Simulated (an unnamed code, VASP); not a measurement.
# Two plane-wave programs on CsBe6C3

```xyz
10
Lattice="2.9679 -6.2232 0.0000 2.9679 6.2232 0.0000 0.0000 0.0000 4.6594" Properties=species:S:1:pos:R:3 pbc="T T T"
Cs    0.0000    0.0000    2.3297
Be    1.4839    3.1116    2.3297
Be    1.4839   -3.1116    2.3297
Be    2.9679   -1.1551    1.1775
Be    2.9679   -1.1551    3.4819
Be    2.9679    1.1551    1.1775
Be    2.9679    1.1551    3.4819
C     2.9679   -2.3886    2.3297
C     2.9679    2.3886    2.3297
C     2.9679    0.0000    0.0000
```

Alike in both runs: functional PBE; k mesh 8 × 8 × 8; occupations gaussian, width 0.1 eV; no spin polarisation.

The unnamed code relaxed the structure, and its values are those at the end. VASP's run is a single point on that final structure, the one shown.

```csv
,VASP,unnamed code
version,VASP 6.6.1,unnamed code
potentials or method,"VASP PAW PBE potentials, release 64 (Cs_sv, Be, C)","scalar-relativistic, plane waves, PAW"
plane-wave cutoff (eV),520,420
valence electrons in the cell,33,33
```

```csv
,VASP,unnamed code,unnamed code less VASP
gap on the k mesh at the Fermi level (eV),none,none,-
pressure (GPa),0.1,0.0,-0.05
```

A gap of «none» marks a metal or a gap that the smearing closes.

Spin-orbit coupling is off throughout.

Cost of the runs:

|  | unnamed code | VASP |
| --- | --- | --- |
| wall time | 5.1 min | not given |
| run on | 1 thread | 1 core |
| processor | Arm Neoverse V2 | Intel Xeon Platinum 8488C (Sapphire Rapids) |
| launch command | `dft run input.yaml --threads 1 --pin off --max-ram 2560MiB --backend cpu --events-out ev --progress --plain --runs-dir out` | `mpirun -np 1 vasp_std > vasp.out` |

Each time is that of a single run on a shared host, so it is rough. The unnamed code's time covers its whole relaxation, of 11 steps. The unnamed code was a development build. These times show the scale of the cost.
